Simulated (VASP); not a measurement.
# C (a cell with a defect) in VASP: a series of runs

C (a cell with a defect) is run at these levels: PBEsol; tasks: single point.

Program: VASP 6.6.1. These are calculated values, not measurements. Logs are shortened: lines on timing, memory, paths and dates and some standing lists are left out, and cuts for length are marked.

## (1) The cell of the first run

The cell holds a defect, 65 atoms: a = 7.108 Å, b = 7.108 Å, c = 7.108 Å, α = 90.00°, β = 90.00°, γ = 90.00°.

## (2) Single point, PBEsol

File INCAR:

```
SYSTEM = C
ALGO     = Normal         ! electronic algorithm
EDIFF    = 1E-6           ! SCF threshold, eV
ENCUT    = 520            ! plane-wave cutoff, eV
GGA      = PS             ! functional
GGA_COMPAT= .FALSE.      
ISIF     = 2              ! what is computed and relaxed
ISMEAR   = -1             ! smearing method
ISYM     = -1           
LASPH    = .TRUE.         ! aspherical terms in the spheres
LCHARG   = .TRUE.         ! write CHGCAR
LELF     = .TRUE.         ! ELF
LREAL    = Auto         
LVHAR    = .TRUE.       
LWAVE    = .FALSE.        ! write WAVECAR
NBANDS   = 168            ! bands
NELM     = 120            ! most SCF steps
PREC     = Accurate       ! precision mode
SIGMA    = 0.05           ! smearing width, eV
```

File KPOINTS:

```
explicit points
1
Reciprocal
  0.25000000   0.25000000   0.25000000 1
```

File POSCAR:

```
C
1.0
    7.1076060000      0.0000000000      0.0000000000
    0.0000000000      7.1076060000      0.0000000000
    0.0000000000      0.0000000000      7.1076060000
C
65
Direct
    0.0001740000      0.9998820000      0.9999680000
    0.9999870000      0.9999030000      0.4996570000
    0.0001590000      0.4999510000      0.9998820000
    0.0001380000      0.4999040000      0.5000920000
    0.5000790000      0.9998870000      0.0000330000
    0.5000000000      0.9999230000      0.5000030000
    0.5000900000      0.4998430000      0.0002320000
    0.5000700000      0.4100900000      0.4994320000
    0.1249420000      0.1261890000      0.1251230000
    0.1218540000      0.1234200000      0.6258740000
    0.1254800000      0.6248580000      0.1258140000
    0.1291680000      0.6236460000      0.6222790000
    0.6255220000      0.1205190000      0.1193430000
    0.6275720000      0.1196800000      0.6279040000
    0.6242270000      0.6258720000      0.1248690000
    0.6235030000      0.6529890000      0.6411760000
    0.2496460000      0.2501310000      0.0006200000
    0.2472110000      0.2423660000      0.5013870000
    0.2492910000      0.7497300000      0.9996010000
    0.2465600000      0.7586920000      0.4975200000
    0.7507780000      0.2499340000      0.9993000000
    0.7536060000      0.2412100000      0.4975700000
    0.7507080000      0.7496710000      0.0006780000
    0.7527380000      0.7575280000      0.5018070000
    0.3766500000      0.3742540000      0.1248390000
    0.3769580000      0.3472820000      0.6404350000
    0.3751330000      0.8797880000      0.1196120000
    0.3731320000      0.8806460000      0.6280190000
    0.8752200000      0.3754430000      0.1257190000
    0.8715870000      0.3766440000      0.6223880000
    0.8758480000      0.8741370000      0.1251980000
    0.8786940000      0.8767340000      0.6259200000
    0.2478490000      0.9990880000      0.2479500000
    0.2477960000      0.0011050000      0.7518810000
    0.2550770000      0.5029040000      0.2522260000
    0.2555700000      0.4972110000      0.7481980000
    0.7522840000      0.0007310000      0.2478690000
    0.7523490000      0.9987420000      0.7520750000
    0.7453250000      0.4965630000      0.2518770000
    0.7447400000      0.5027820000      0.7480560000
    0.3733820000      0.1197300000      0.3722970000
    0.3752600000      0.1206700000      0.8810300000
    0.3749300000      0.6544640000      0.3606920000
    0.3764090000      0.6261660000      0.8762900000
    0.8790290000      0.1230980000      0.3747060000
    0.8759440000      0.1260460000      0.8752180000
    0.8716380000      0.6232930000      0.3779170000
    0.8751540000      0.6247730000      0.8745800000
    0.0020960000      0.2512420000      0.2506800000
    0.9981940000      0.2514800000      0.7491990000
    0.9980900000      0.7484960000      0.2507880000
    0.0021910000      0.7483470000      0.7491870000
    0.4996300000      0.2363320000      0.2387510000
    0.5012240000      0.2362000000      0.7610900000
    0.5008200000      0.7632990000      0.2389840000
    0.4994380000      0.7636180000      0.7617500000
    0.1290960000      0.3769420000      0.3779660000
    0.1258450000      0.3755820000      0.8745690000
    0.1216130000      0.8774020000      0.3746660000
    0.1248430000      0.8742610000      0.8752490000
    0.6252310000      0.3455240000      0.3603920000
    0.6244110000      0.3742560000      0.8759530000
    0.6273160000      0.8803720000      0.3725120000
    0.6254910000      0.8796410000      0.8810790000
    0.4997370000      0.5899640000      0.4997840000
```

Potentials or basis: VASP PAW PBE potentials, release 64 (C).

Launch:

```sh
$ cat potpaw_PBE.64/C/POTCAR > POTCAR
$ mpirun -np 1 vasp_std > vasp.out
```

OUTCAR:

```text
SYSTEM = C
   EDIFF = 1E-6
   ENCUT = 520
   GGA = PS
   ISIF = 2
   ISMEAR = -1
   ISYM = -1
   LASPH = .TRUE.
   LREAL = Auto
   NELM = 120
   PREC = Accurate

 ion  position               nearest neighbor table
   1  0.000  1.000  1.000-  60 1.54  46 1.54  31 1.54   9 1.54
   2  1.000  1.000  0.500-  45 1.51  59 1.51  32 1.52  10 1.53
   3  0.000  0.500  1.000-  48 1.54  29 1.54  58 1.54  11 1.54
   4  0.000  0.500  0.500-  47 1.54  57 1.54  30 1.54  12 1.54
   5  0.500  1.000  0.000-  42 1.50  27 1.50  64 1.50  13 1.50
   6  0.500  1.000  0.500-  41 1.54  28 1.54  63 1.54  14 1.54
   7  0.500  0.500  0.000-  25 1.53  44 1.53  62 1.54  15 1.54
   8  0.500  0.410  0.499-  65 1.28  26 1.40  61 1.41
   9  0.125  0.126  0.125-  33 1.53  17 1.53  49 1.53   1 1.54
  10  0.122  0.123  0.626-  18 1.51   2 1.53  34 1.54  50 1.54
  11  0.125  0.625  0.126-  19 1.54  51 1.54   3 1.54  35 1.55
  12  0.129  0.624  0.622-   4 1.54  20 1.55  52 1.55  36 1.55
  13  0.626  0.121  0.119-  53 1.48   5 1.50  21 1.54  37 1.54
  14  0.628  0.120  0.628-  38 1.52   6 1.54  54 1.55  22 1.55
[... 48 lines left out ...]
  63  0.627  0.880  0.373-  37 1.52   6 1.54  55 1.55  24 1.55
  64  0.625  0.880  0.881-  56 1.48   5 1.50  23 1.54  38 1.54
  65  0.500  0.590  0.500-   8 1.28  43 1.41  16 1.41

IMPORTANT INFORMATION: All symmetrisations will be switched off!
NOSYMM: (Re-)initialisation of all symmetry stuff for point group C_1.

----------------------------------------------------------------------------------------

                                     Primitive cell

  volume of cell :     359.0625

  direct lattice vectors                    reciprocal lattice vectors
     7.107606000  0.000000000  0.000000000     0.140694349  0.000000000  0.000000000
     0.000000000  7.107606000  0.000000000     0.000000000  0.140694349  0.000000000
     0.000000000  0.000000000  7.107606000     0.000000000  0.000000000  0.140694349

  length of vectors
     7.107606000  7.107606000  7.107606000     0.140694349  0.140694349  0.140694349

  position of ions in fractional coordinates (direct lattice)
     0.000174000  0.999882000  0.999968000
     0.999987000  0.999903000  0.499657000
     0.000159000  0.499951000  0.999882000
     0.000138000  0.499904000  0.500092000
     0.500079000  0.999887000  0.000033000
     0.500000000  0.999923000  0.500003000
[... 57 lines left out ...]
     0.625491000  0.879641000  0.881079000
     0.499737000  0.589964000  0.499784000

  ion indices of the primitive-cell ions
   primitive index   ion index
[... 98 lines left out ...]
   NSW    =      0    number of steps for IOM
   IBRION =     -1    ionic relax: 0-MD 1-quasi-New 2-CG
   NFREE  =      0    steps in history (QN), initial steepest desc. (CG)
   ISIF   =      2    stress and relaxation
   ISYM   =     -1    0-nonsym 1-usesym 2-fastsym
   POTIM  = 0.5000    time-step for ionic-motion
   TEBEG  =    0.0;   TEEND  =   0.0 temperature during run
   PSTRESS=    0.0 pullay stress
   NELECT =     260.0000    total number of electrons
   NUPDOWN=      -1.0000    fix difference up-down
   EMIN   =  10.00;   EMAX   =-10.00  energy-range for DOS
   EFERMI =   0.00;   METHOD = LEGACY
   ISMEAR =    -1;   SIGMA  =   0.05  broadening in eV -4-tet -1-fermi 0-gaus
   EFERMI_NEDOS =   21; number of points for ismear=-14 and -15
   IALGO  =     38    algorithm
   IMIX   =      4    mixing-type and parameters
     AMIX     =   0.40;   BMIX     =  1.00
     AMIX_MAG =   1.60;   BMIX_MAG =  1.00
  volume/ion in A,a.u.               =       5.52        37.28
  Fermi-wavevector in a.u.,A,eV,Ry     =   1.470086  2.778059 29.404251  2.161151
  Thomas-Fermi vector in A             =   2.585385
   LORBIT       =      0    0 simple, 1 ext, 2 COOP (PROOUT), +10 PAW based schemes
   GGA     = PS    functional components
   LHFCALC =     F    Hartree Fock is set to
   AEXX    =    0.0000 exact exchange contribution
   IVDW    =     0    specifies the selected vdW correction
   LEPSILON=     F    determine dielectric tensor
   LRPA    =     F    only Hartree local field effects (RPA)
 non-spin polarized calculation
  energy-cutoff  :      520.00
  volume of cell :      359.06
 maximum number of plane-waves:      9651
 NGX is ok and might be reduce to    54

 number of electron     259.9999995 magnetization

 Free energy of the ion-electron system (eV)
  ---------------------------------------------------
  ext. energy  EPLUGINS =         0.00000000
  ---------------------------------------------------
  free energy    TOTEN  =      -613.61325106 eV

  energy without entropy =     -613.61276668  energy(sigma->0) =     -613.61300887

 E-fermi :  12.1322     XC(G=0): -13.5621

 val. band max:       11.7198115185   @ k =   0.2500   0.2500   0.2500
 cond. band min:      12.5445380339   @ k =   0.2500   0.2500   0.2500
 fundamental gap:      0.8247265154
 Fermi energy:        12.1321747780

 k-point     1 :       0.2500    0.2500    0.2500
  band No.  band energies     occupation
      1     -11.4300      2.00000
      2     -10.3506      2.00000
      3     -10.2340      2.00000
      4     -10.2237      2.00000
      5      -9.1927      2.00000
      6      -9.0983      2.00000
[... 134 lines left out ...]
    141      16.3116      0.00000
    142      16.4663      0.00000
 [bands above 142 left out]

------------------------ aborting loop because EDIFF is reached ----------------------------------------

  FORCE on cell =-STRESS in cart. coord.  units (eV):
  Direction    XX          YY          ZZ          XY          YZ          ZX
  --------------------------------------------------------------------------------------
  -------------------------------------------------------------------------------------
  Total        4.1378310     58.9802921     33.6974037     -7.2480097     -5.1811423     -5.2316994
  in kB       18.4634688    263.1767173    150.3616169    -32.3414370    -23.1188417    -23.3444331
  external PRESSURE =     144.0006010 kB  Pullay stress =       0.0000000 kB

 VOLUME and BASIS-vectors are now :
 -----------------------------------------------------------------------------
  energy-cutoff  :      520.00
  volume of cell :      359.06
      direct lattice vectors                 reciprocal lattice vectors
     7.107606000  0.000000000  0.000000000     0.140694349  0.000000000  0.000000000
     0.000000000  7.107606000  0.000000000     0.000000000  0.140694349  0.000000000
     0.000000000  0.000000000  7.107606000     0.000000000  0.000000000  0.140694349

 POSITION                                       TOTAL-FORCE (eV/Angst)
 -----------------------------------------------------------------------------------
      0.00124      7.10677      7.10738         0.002170     -0.000713      0.001370
      7.10751      7.10692      3.55137        -0.000073      0.000053     -0.001452
      0.00113      3.55345      7.10677         0.002428     -0.000705     -0.001923
      0.00098      3.55312      3.55446         0.001605     -0.001390      0.001274
      3.55436      7.10680      0.00023        -0.000081     -0.001582     -0.000643
      3.55380      7.10706      3.55382         0.000270      0.000851      0.001948
[... 57 lines left out ...]
      4.44574      6.25214      6.26236         0.001794      0.003853      0.009517
      3.55193      4.19323      3.55227        -0.000098      0.049341     -0.000991
 -----------------------------------------------------------------------------------
    total drift:                                0.042238     -0.020941      0.001908

  FREE ENERGIE OF THE ION-ELECTRON SYSTEM (eV)
  ---------------------------------------------------
  free  energy   TOTEN  =      -613.6132510639 eV

  energy  without entropy=     -613.6127666753  energy(sigma->0) =     -613.61300887
```

Run time: 1.9 min. Hardware: 1 thread of Intel Xeon Platinum 8488C (Sapphire Rapids), shared host; peak memory 0.36 GiB.

Results:

```
Free energy            : -613.6133 eV
Pressure               : 14.4 GPa
Largest force          : 0.049 eV/Å
Band gap on the k mesh : 0.82 eV
```

Forces in eV/Å, atoms in the order of the input:
```
C    0.002 -0.001  0.001
C    0.000  0.000 -0.001
C    0.002 -0.001 -0.002
C    0.002 -0.001  0.001
C    0.000 -0.002 -0.001
C    0.000  0.001  0.002
C    0.001 -0.002  0.004
C    0.005 -0.043 -0.003
C   -0.001 -0.002 -0.001
C   -0.006  0.001 -0.001
C   -0.001  0.002 -0.001
C    0.000  0.000 -0.002
C    0.000 -0.003 -0.010
C   -0.007  0.005 -0.006
C    0.000 -0.003  0.008
C    0.032 -0.007  0.026
C   -0.003  0.001 -0.007
C    0.001  0.009 -0.010
C   -0.004 -0.002  0.007
C    0.001 -0.007  0.011
C    0.004  0.000  0.011
C   -0.004  0.008  0.011
C    0.006 -0.003 -0.008
C   -0.002 -0.004 -0.012
C   -0.001  0.006  0.002
C   -0.038  0.003  0.021
C    0.004  0.002 -0.009
C    0.004 -0.009 -0.007
C   -0.001  0.000 -0.004
C   -0.002  0.000 -0.002
C    0.000 -0.001 -0.004
C    0.007  0.000  0.005
C    0.000 -0.010 -0.001
C    0.000  0.008  0.001
C    0.004  0.006  0.008
C    0.007 -0.005 -0.009
C    0.000  0.011 -0.001
C    0.002 -0.009 -0.002
C   -0.002 -0.010  0.008
C   -0.005  0.006 -0.009
C    0.003  0.009  0.007
C    0.003 -0.005  0.007
C   -0.028 -0.015 -0.018
C    0.002 -0.005 -0.002
C    0.002 -0.001  0.000
C    0.002 -0.002  0.001
C   -0.008 -0.001 -0.003
C   -0.002  0.001 -0.002
C   -0.001  0.006  0.005
C    0.000  0.007 -0.007
C    0.001 -0.006  0.006
C    0.003 -0.008 -0.003
C   -0.023 -0.002 -0.007
C    0.027 -0.008  0.010
C    0.023  0.006 -0.012
C   -0.026  0.009  0.013
C    0.003  0.002  0.000
C    0.000 -0.004 -0.001
C   -0.003 -0.001  0.000
C   -0.001  0.003 -0.002
C    0.021  0.016 -0.018
C    0.000  0.005 -0.002
C   -0.007 -0.006  0.006
C    0.002  0.004  0.010
C    0.000  0.049 -0.001
```

Stress tensor (GPa, compression positive):
```
 1.85 -3.23 -2.33
-3.23 26.32 -2.31
-2.33 -2.31 15.04
```

Caveat: the PAW data sets were made with another functional, which shifts forces and pressure a little.

## (3) Single point, PBEsol, collinear spin

File INCAR:

```
ALGO = Normal
EDIFF = 1E-6
ENCUT = 520
GGA = PS
GGA_COMPAT = False
ISIF = 2
ISMEAR = -1
ISPIN = 2
ISYM = -1
LASPH = True
LCHARG = False
LORBIT = 11
LREAL = Auto
LWAVE = False
MAGMOM = 0 0 0 0 0 0 0 0.167 0 0 0 0 0 0 0 0.167 0 0 0 0 0 0 0 0 0 0.167 0 0 0 0 0 0 0 0 0 0 0 0 0 0 0 0 0.167 0 0 0 0 0 0 0 0 0 0 0 0 0 0 0 0 0 0.167 0 0 0 0.167
NBANDS = 172
NELECT = 261.0
NELM = 200
PREC = Accurate
SIGMA = 0.05
```

KPOINTS is that of step 2.

File POSCAR:

```
C
1.0
    7.1076060000      0.0000000000      0.0000000000
    0.0000000000      7.1076060000      0.0000000000
    0.0000000000      0.0000000000      7.1076060000
C
65
Direct
    0.0002020000      0.9999030000      0.0000790000
    0.0000260000      0.9998790000      0.4997640000
    0.0002020000      0.5000110000      0.9999830000
    0.0002260000      0.4998670000      0.5000510000
    0.4998730000      0.9999170000      0.9999420000
    0.4999280000      0.9999410000      0.4999430000
    0.5000430000      0.4998630000      0.0002010000
    0.4993440000      0.4092670000      0.4988700000
    0.1252630000      0.1263660000      0.1252380000
    0.1206360000      0.1220490000      0.6254830000
    0.1259540000      0.6247470000      0.1260390000
    0.1287020000      0.6241270000      0.6223060000
    0.6253400000      0.1207900000      0.1194550000
    0.6275170000      0.1197010000      0.6275990000
    0.6233020000      0.6251770000      0.1266050000
    0.6279690000      0.6554490000      0.6361850000
    0.2502450000      0.2505490000      0.0011820000
    0.2447980000      0.2402520000      0.5022270000
    0.2499900000      0.7492130000      0.9990840000
    0.2448120000      0.7600400000      0.4973640000
    0.7500300000      0.2504260000      0.9987420000
    0.7552480000      0.2397050000      0.4972460000
    0.7500390000      0.7492380000      0.0012950000
    0.7551810000      0.7596280000      0.5027130000
    0.3776680000      0.3749900000      0.1265860000
    0.3725050000      0.3451210000      0.6351480000
    0.3752900000      0.8795250000      0.1198270000
    0.3731040000      0.8807820000      0.6277420000
    0.8748250000      0.3755180000      0.1260310000
    0.8720600000      0.3761370000      0.6222630000
    0.8756160000      0.8739480000      0.1252770000
    0.8799100000      0.8780630000      0.6254370000
    0.2479790000      0.9990970000      0.2480030000
    0.2477300000      0.0009400000      0.7518380000
    0.2557920000      0.5031100000      0.2545370000
    0.2556850000      0.4964260000      0.7461980000
    0.7520960000      0.0007050000      0.2477760000
    0.7522620000      0.9989660000      0.7520770000
    0.7449930000      0.4960420000      0.2539380000
    0.7443870000      0.5034790000      0.7458710000
    0.3731690000      0.1194910000      0.3727560000
    0.3753610000      0.1210680000      0.8806970000
    0.3718520000      0.6558060000      0.3653480000
    0.3773970000      0.6253150000      0.8745040000
    0.8798990000      0.1220620000      0.3750350000
    0.8756100000      0.1262850000      0.8752860000
    0.8722380000      0.6239270000      0.3782140000
    0.8748210000      0.6247060000      0.8745420000
    0.0020050000      0.2510490000      0.2506950000
    0.9982390000      0.2511350000      0.7492520000
    0.9983390000      0.7486510000      0.2507310000
    0.0020660000      0.7486490000      0.7492890000
    0.5010660000      0.2373650000      0.2407570000
    0.4993070000      0.2374580000      0.7586600000
    0.4991380000      0.7622470000      0.2411840000
    0.5010620000      0.7624790000      0.7595070000
    0.1287430000      0.3762320000      0.3783550000
    0.1262220000      0.3755550000      0.8744500000
    0.1208590000      0.8784310000      0.3749790000
    0.1251630000      0.8740150000      0.8753360000
    0.6284170000      0.3441010000      0.3648280000
    0.6233200000      0.3750070000      0.8740830000
    0.6274670000      0.8806180000      0.3728710000
    0.6252670000      0.8793080000      0.8808930000
    0.5009310000      0.5911570000      0.4993600000
```

Potentials or basis: VASP PAW PBE potentials, release 64 (C).

Launch:

```sh
$ cat potpaw_PBE.64/C/POTCAR > POTCAR
$ mpirun -np 1 vasp_std > vasp.out
```

It took 4.4 min on 1 thread of Intel Xeon Platinum 8488C (Sapphire Rapids), shared host; peak memory 0.51 GiB.

Results (log left out):

| Quantity | Value |
| --- | --- |
| Free energy | -600.9883 eV |
| Largest force | 0.069 eV/Å |
| Net moment | 1.00 μB per cell |
| Site moments | C +0.00, +0.01, -0.00, +0.20, +0.02 (each value once) μB |
| Valence electrons inside the program's atomic spheres | C 2.58, 2.66, 2.59, 2.68, 2.95, 2.60, 2.63, 2.57, 2.56, 2.64, 2.70, 2.61, 2.69, 2.54 (each value once) |

Forces in eV/Å, atoms in the order of the input:
```
C    0.003 -0.002  0.001
C    0.000  0.000 -0.002
C    0.004  0.003  0.001
C    0.002 -0.002 -0.002
C   -0.002  0.000 -0.003
C   -0.001 -0.001  0.000
C    0.002  0.000  0.001
C    0.010 -0.052 -0.016
C   -0.003 -0.007  0.000
C   -0.007  0.000 -0.009
C   -0.011  0.009 -0.006
C    0.003  0.003 -0.001
C    0.002 -0.003 -0.003
C   -0.003  0.007 -0.009
C    0.002 -0.001  0.002
C    0.066 -0.006 -0.019
C    0.004  0.010 -0.002
C   -0.010 -0.001 -0.010
C   -0.002 -0.005  0.009
C   -0.003  0.008  0.017
C    0.002  0.007  0.005
C    0.007 -0.006  0.015
C    0.000 -0.009 -0.002
C    0.006  0.004 -0.005
C   -0.007  0.003  0.000
C   -0.062  0.014 -0.002
C   -0.002  0.003  0.000
C   -0.001 -0.013 -0.010
C    0.002 -0.007  0.000
C   -0.003  0.000 -0.004
C    0.002  0.002 -0.001
C    0.005 -0.002 -0.007
C    0.001 -0.011 -0.002
C   -0.001  0.012 -0.001
C    0.012  0.001  0.019
C    0.002 -0.005 -0.011
C   -0.002  0.013 -0.002
C    0.001 -0.010  0.002
C   -0.016 -0.003  0.018
C   -0.003  0.002 -0.007
C    0.003  0.011  0.009
C    0.006 -0.006  0.005
C   -0.043 -0.011 -0.006
C   -0.001 -0.011  0.001
C    0.008 -0.003  0.011
C    0.001 -0.004 -0.003
C   -0.002  0.002  0.002
C   -0.002  0.001 -0.006
C   -0.002  0.008  0.002
C   -0.001  0.003 -0.005
C    0.002 -0.008  0.003
C    0.002 -0.004 -0.005
C   -0.021 -0.001 -0.006
C    0.024  0.006 -0.002
C    0.025 -0.002 -0.002
C   -0.029 -0.005 -0.004
C    0.005  0.000  0.002
C   -0.002 -0.002 -0.002
C   -0.012 -0.001  0.011
C   -0.001  0.005  0.000
C    0.047  0.014  0.007
C    0.002  0.009 -0.003
C    0.000 -0.009  0.008
C    0.004  0.006  0.008
C   -0.015  0.047  0.022
```

Caveat: the cell carries a net charge on a neutralising background, which shifts energy and pressure; the cell is charged against a uniform background, so pressure and absolute levels hang on convention; the PAW data sets were made with another functional, which shifts forces and pressure a little.
